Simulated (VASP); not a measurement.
# BaF2 (Fm-3m) in VASP: G0W0 quasiparticle levels with LDA

Aim: the G0W0 quasiparticle levels of BaF2 with LDA.

All numbers are computed with VASP 6.6.1; they aren't measurements. Logs are shortened: lines on timing, memory, paths and dates and some standing lists are left out, and cuts for length are marked.

## Step 1: The cell of the first run

Symmetry: Fm-3m, No. 225, cubic system. Conventional cell: a = 6.194 Å, b = 6.194 Å, c = 6.194 Å, α = 90.00°, β = 90.00°, γ = 90.00°. Ba (site symmetry m-3m) has 8 F at 2.68 Å within 3.5 Å. Within 3.5 Å of F (site symmetry -43m) lie 4 Ba at 2.68 Å and 6 F at 3.10 Å.

## Step 2: G0W0 quasiparticle levels, LDA

The input, POSCAR:

```
BaF2
1.0
    0.0000000000      3.0971637728      3.0971637728
    3.0971637728      0.0000000000      3.0971637728
    3.0971637728      3.0971637728      0.0000000000
Ba F
1 2
Direct
    0.0000000000      0.0000000000      0.0000000000
    0.2500000000      0.2500000000      0.2500000000
    0.7500000000      0.7500000000      0.7500000000
```

The input, INCAR.step1:

```
ALGO = Normal
EDIFF = 1E-8
ENCUT = 500
GGA = CA
ISMEAR = 0
LASPH = T
LCHARG = F
LREAL = F
LWAVE = T
NELM = 80
PREC = Accurate
SIGMA = 0.01
```

The input, INCAR.step2:

```
ALGO = Exact
EDIFF = 1E-8
ENCUT = 500
GGA = CA
ISMEAR = 0
ISTART = 1
LASPH = T
LCHARG = F
LOPTICS = T
LREAL = F
LWAVE = T
NBANDS = 235
NELM = 1
PREC = Accurate
SIGMA = 0.01
```

The input, INCAR.step3:

```
ALGO = EVGW0
EDIFF = 1E-8
ENCUT = 500
ENCUTGW = 140.0
GGA = CA
ISMEAR = 0
ISTART = 1
LASPH = T
LCHARG = F
LREAL = F
LWAVE = F
NBANDS = 235
NBANDSGW = 20
NELMGW = 1
NOMEGA = 96
OMEGAMAX = 30
PREC = Accurate
PRECFOCK = Fast
SIGMA = 0.01
```

The input, KPOINTS:

```
k-points
0
Gamma
  4 4 4
```

Potentials or basis: VASP PAW LDA potentials, release 64 (Ba_sv_GW, F_GW).

Started as:

```bash
> cat potpaw_LDA.64/Ba_sv_GW/POTCAR potpaw_LDA.64/F_GW/POTCAR > POTCAR
> cp INCAR.step1 INCAR
> mpirun -np 1 vasp_std > vasp.out
> cp INCAR.step2 INCAR
> mpirun -np 1 vasp_std > vasp.out
> cp INCAR.step3 INCAR
> mpirun -np 1 vasp_std > vasp.out
```

OUTCAR:

```text
EDIFF = 1E-8
   ENCUT = 500
   ENCUTGW = 140.0
   GGA = CA
   ISMEAR = 0
   ISTART = 1
   LASPH = T
   LREAL = F
   NELMGW = 1
   PREC = Accurate
   PRECFOCK = Fast

 ion  position               nearest neighbor table
   1  0.000  0.000  0.000-   3 2.68   3 2.68   3 2.68   2 2.68   3 2.68   2 2.68   2 2.68   2 2.68

   2  0.250  0.250  0.250-   1 2.68   1 2.68   1 2.68   1 2.68
   3  0.750  0.750  0.750-   1 2.68   1 2.68   1 2.68   1 2.68

  LATTYP: Found a face centered cubic cell.
 ALAT       =     6.1943275456

  Lattice vectors:

 A1 = (   0.0000000000,   3.0971637728,   3.0971637728)
 A2 = (   3.0971637728,   0.0000000000,   3.0971637728)
 A3 = (   3.0971637728,   3.0971637728,   0.0000000000)

Analysis of symmetry for initial positions (statically):
=====================================================================
 Subroutine PRICEL returns:
 Original cell was already a primitive cell.

 Routine SETGRP: Setting up the symmetry group for a
 face centered cubic supercell.

 Subroutine GETGRP returns: Found 48 space group operations
 (whereof 48 operations were pure point group operations)
 out of a pool of 48 trial point group operations.

The static configuration has the point symmetry O_h .

Analysis of symmetry for dynamics (positions and initial velocities):
=====================================================================
 Subroutine PRICEL returns:
 Original cell was already a primitive cell.

 Routine SETGRP: Setting up the symmetry group for a
 face centered cubic supercell.

 Subroutine GETGRP returns: Found 48 space group operations
 (whereof 48 operations were pure point group operations)
 out of a pool of 48 trial point group operations.

The dynamic configuration has the point symmetry O_h .

 Subroutine INISYM returns: Found 48 space group operations
 (whereof 48 operations are pure point group operations),
 and found     1 'primitive' translations

----------------------------------------------------------------------------------------

                                     Primitive cell

  volume of cell :      59.4186

  direct lattice vectors                    reciprocal lattice vectors
     0.000000000  3.097163773  3.097163773    -0.161438024  0.161438024  0.161438024
     3.097163773  0.000000000  3.097163773     0.161438024 -0.161438024  0.161438024
     3.097163773  3.097163773  0.000000000     0.161438024  0.161438024 -0.161438024

  length of vectors
     4.380051012  4.380051012  4.380051012     0.279618860  0.279618860  0.279618860

  position of ions in fractional coordinates (direct lattice)
     0.000000000  0.000000000  0.000000000
     0.250000000  0.250000000  0.250000000
     0.750000000  0.750000000  0.750000000

  ion indices of the primitive-cell ions
   primitive index   ion index
                 1           1
                 2           2
                 3           3

----------------------------------------------------------------------------------------

 KPOINTS: k-points

Automatic generation of k-mesh.
 Grid dimensions read from file:
 generate k-points for:    4    4    4

 Generating k-lattice:

  Cartesian coordinates                     Fractional coordinates (reciprocal lattice)
    -0.040359506  0.040359506  0.040359506     0.250000000  0.000000000  0.000000000
     0.040359506 -0.040359506  0.040359506     0.000000000  0.250000000  0.000000000
     0.040359506  0.040359506 -0.040359506     0.000000000  0.000000000  0.250000000

  Length of vectors
     0.069904715  0.069904715  0.069904715

  Shift w.r.t. Gamma in fractional coordinates (k-lattice)
     0.000000000  0.000000000  0.000000000

 Subroutine IBZKPT returns following result:
 ===========================================

 Found      8 irreducible k-points:

 Following reciprocal coordinates:
            Coordinates               Weight
  0.000000  0.000000  0.000000      1.000000
  0.250000  0.000000  0.000000      8.000000
  0.500000  0.000000  0.000000      4.000000
  0.250000  0.250000  0.000000      6.000000
  0.500000  0.250000  0.000000     24.000000
 -0.250000  0.250000  0.000000     12.000000
  0.500000  0.500000  0.000000      3.000000
 -0.250000  0.500000  0.250000      6.000000
   k-points           NKPTS =      8   k-points in BZ     NKDIM =     64   number of bands    NBANDS=    235
   number of dos      NEDOS =    301   number of ions     NIONS =      3
   total plane-waves  NPLWV =  32768
   dimension x,y,z NGX =    32 NGY =   32 NGZ =   32
   dimension x,y,z NGXF=    64 NGYF=   64 NGZF=   64
   ions per type =               1   2
   NGX,Y,Z   is equivalent  to a cutoff of  12.15, 12.15, 12.15 a.u.
   NGXF,Y,Z  is equivalent  to a cutoff of  24.29, 24.29, 24.29 a.u.
 SYSTEM =  unknown system
   PREC   = accura    normal or accurate (medium, high low for compatibility)
   ISTART =      1    job   : 0-new  1-cont  2-samecut
   ICHARG =      0    charge: 1-file 2-atom 10-const
   ISPIN  =      1    spin polarized calculation?
   LNONCOLLINEAR =      F non collinear calculations
   LSORBIT =      F    spin-orbit coupling
   LASPH  =      T    aspherical Exc in radial PAW
   ENCUT  =  500.0 eV  36.75 Ry    6.06 a.u.   7.99  7.99  7.99*2*pi/ulx,y,z
   NELM   =     60;   NELMIN=  2; NELMDL=  0     # of ELM steps
   EDIFF  = 0.1E-07   stopping-criterion for ELM
   LREAL  =      F    real-space projection
   EDIFFG = 0.1E-06   stopping-criterion for IOM
   NSW    =      0    number of steps for IOM
   IBRION =     -1    ionic relax: 0-MD 1-quasi-New 2-CG
   NFREE  =      0    steps in history (QN), initial steepest desc. (CG)
   ISIF   =      0    stress and relaxation
   ISYM   =      3    0-nonsym 1-usesym 2-fastsym
   POTIM  = 0.5000    time-step for ionic-motion
   TEBEG  =    0.0;   TEEND  =   0.0 temperature during run
   PSTRESS=    0.0 pullay stress
   NELECT =      24.0000    total number of electrons
   NUPDOWN=      -1.0000    fix difference up-down
   EMIN   =  10.00;   EMAX   =-10.00  energy-range for DOS
   EFERMI =   0.00;   METHOD = LEGACY
   ISMEAR =     0;   SIGMA  =   0.01  broadening in eV -4-tet -1-fermi 0-gaus
   EFERMI_NEDOS =   21; number of points for ismear=-14 and -15
   IALGO  =     38    algorithm
   IMIX   =      4    mixing-type and parameters
     AMIX     =   0.40;   BMIX     =  1.00
     AMIX_MAG =   1.60;   BMIX_MAG =  1.00
  volume/ion in A,a.u.               =      19.81       133.66
  Fermi-wavevector in a.u.,A,eV,Ry     =   1.210146  2.286844 19.925095  1.464453
  Thomas-Fermi vector in A             =   2.345702
   LORBIT       =      0    0 simple, 1 ext, 2 COOP (PROOUT), +10 PAW based schemes
   GGA     = CA    functional components
   LHFCALC =     T    Hartree Fock is set to
   PRECFOCK=fast      Normal, Fast or Accurate (Low or Medium for compatibility)
   ENCUT4O =  -1.0   cutoff for four orbital integrals eV
   NKREDX  =     1    reduce k-point grid by
   NKREDY  =     1    reduce k-point grid by
   NKREDZ  =     1    reduce k-point grid by
   AEXX    =    1.0000 exact exchange contribution
   HFSCREEN=    0.0000 screening length (either q_TF or 0.3 A-1)
   HFSCREENC=   0.0000 screening length for correlation (either q_TF or 0.3 A-1)
   ENCUTFOCK=  -1.0 apply spherical cutoff to Coloumb kernel
   IVDW    =     0    specifies the selected vdW correction
   LEPSILON=     F    determine dielectric tensor
   LRPA    =     F    only Hartree local field effects (RPA)
   LRPAFORCE           =     F    calculate RPA forces
   ENCUTGW             = 140.0    cutoff for response function in eV
   ENCUTGWSOFT         = 112.0    soft cutoff for Coulomb kernel in GW response function in eV
   ENCUTLF             =  -1.0    cutoff for local field effects
   NELMGW              =     1    number of iterations in solving QP/BSE equation
   NELMHF              =     1    number of iterations in the inner HF iteration
   NKREDLFX            =     1    NKREDLFY  =   1   NKREDLFZ  =   1
 non-spin polarized calculation
 Gauss-broadening in eV      SIGMA  =   0.01
  energy-cutoff  :      500.00
  volume of cell :       59.42
 maximum number of plane-waves:      1540
  NGX = 18; NGY = 18; NGZ = 18
   NGX = 15   NGY = 15   NGZ = 15
 maximum number of plane-waves:       229
 NGX is ok and might be reduce to    18

 QP shifts <psi_nk| G(iteration)W_0 |psi_nk>: iteration 1
 for sc-GW calculations column KS-energies equals QP-energies in previous step
 and V_xc(KS)=  KS-energies - (<T + V_ion + V_H > + <T+V_H+V_ion>^1  + <V_x>^1)

 k-point   1 :       0.0000    0.0000    0.0000
  band No.  KS-energies  QP-energies   sigma(KS)   V_xc(KS)     V^pw_x(r,r')   Z            occupation Imag(sigma)

      1     -23.2569     -24.6603     -17.6579     -15.6414     -25.3246       0.6960       2.0000       1.1137
      2     -18.9611     -22.4820     -27.7422     -22.6858     -37.0236       0.6963       2.0000       0.5992
      3     -18.9143     -22.2387     -26.9063     -22.1378     -35.9221       0.6971       2.0000       0.6284
      4      -8.1238     -10.2705     -17.0688     -14.4401     -19.4768       0.8167       2.0000       0.0812
      5      -8.1238     -10.2705     -17.0688     -14.4401     -19.4768       0.8167       2.0000       0.0812
      6      -8.1238     -10.2705     -17.0688     -14.4401     -19.4768       0.8167       2.0000       0.0812
[... 12 lines left out ...]
     19      11.9600      16.4831      -7.9011     -13.3843      -2.7468       0.8249       0.0000      -0.0932
     20      11.9600      16.4831      -7.9011     -13.3843      -2.7468       0.8249       0.0000      -0.0932

 k-point   2 :       0.2500    0.0000    0.0000
  band No.  KS-energies  QP-energies   sigma(KS)   V_xc(KS)     V^pw_x(r,r')   Z            occupation Imag(sigma)

      1     -23.1498     -24.5114     -17.5355     -15.5873     -25.1010       0.6989       2.0000       1.1018
      2     -19.0682     -22.4719     -27.1655     -22.2593     -36.3467       0.6937       2.0000       0.6207
      3     -19.0023     -22.4582     -27.4274     -22.4589     -36.6400       0.6956       2.0000       0.6133
      4      -8.2240     -10.3809     -17.1220     -14.4688     -19.6411       0.8129       2.0000       0.0942
      5      -8.2138     -10.3621     -17.0611     -14.4210     -19.5493       0.8137       2.0000       0.0929
      6      -8.2138     -10.3621     -17.0611     -14.4210     -19.5493       0.8137       2.0000       0.0929
[... 12 lines left out ...]
     19      11.4734      15.1303      -7.5190     -11.8797      -2.8068       0.8386       0.0000      -0.0847
     20      12.2937      17.4588      -7.8840     -14.1790      -2.3317       0.8205       0.0000      -0.0984
[... 102 lines left out ...]
      3     -19.0966     -22.5744     -27.5327     -22.4968     -36.8279       0.6906       2.0000       0.6144
      4      -8.5550     -10.7177     -16.9749     -14.2927     -19.7253       0.8063       2.0000       0.1386
      5      -8.5550     -10.7177     -16.9749     -14.2927     -19.7253       0.8063       2.0000       0.1386
      6      -7.9457     -10.1132     -17.3606     -14.7256     -19.7081       0.8226       2.0000       0.0650
[... 12 lines left out ...]
     19      11.7611      16.2178      -7.8834     -13.2616      -2.7798       0.8287       0.0000      -0.0908
     20      11.7611      16.2178      -7.8834     -13.2616      -2.7798       0.8287       0.0000      -0.0908

 k-point   8 :      -0.2500    0.5000    0.2500
  band No.  KS-energies  QP-energies   sigma(KS)   V_xc(KS)     V^pw_x(r,r')   Z            occupation Imag(sigma)

      1     -22.9554     -24.2210     -17.2590     -15.4562     -24.6187       0.7020       2.0000       1.0759
      2     -19.2046     -22.6380     -27.2880     -22.2946     -36.5858       0.6876       2.0000       0.6206
      3     -19.2046     -22.6380     -27.2880     -22.2946     -36.5858       0.6876       2.0000       0.6206
      4      -8.5746     -10.7363     -16.9484     -14.2636     -19.7161       0.8052       2.0000       0.1420
      5      -8.2495     -10.4097     -17.1871     -14.5262     -19.7482       0.8118       2.0000       0.0986
      6      -8.2495     -10.4097     -17.1871     -14.5262     -19.7482       0.8118       2.0000       0.0986
[... 12 lines left out ...]
     19      11.8571      16.5479      -7.9923     -13.6659      -2.7497       0.8268       0.0000      -0.0906
     20      12.3836      17.4477      -8.0332     -14.2148      -2.5133       0.8192       0.0000      -0.1006
```

It took 18 min on 1 thread of Intel Xeon 8259CL, shared host; peak memory 0.73 GiB.

Results:

- Quasiparticle gap: 9.58 eV
- Least direct quasiparticle gap: 9.70 eV
- Band gap of the starting levels on the mesh: 6.47 eV
- Least direct gap of the starting levels on the mesh: 6.57 eV

Caveat: the k points lie up to 0.44 Å⁻¹ apart; bands, screening cutoff and mesh are small and nothing is extrapolated, so the quasiparticle values aren't converged; spin-orbit coupling is left out, which moves the levels of the heavy elements.
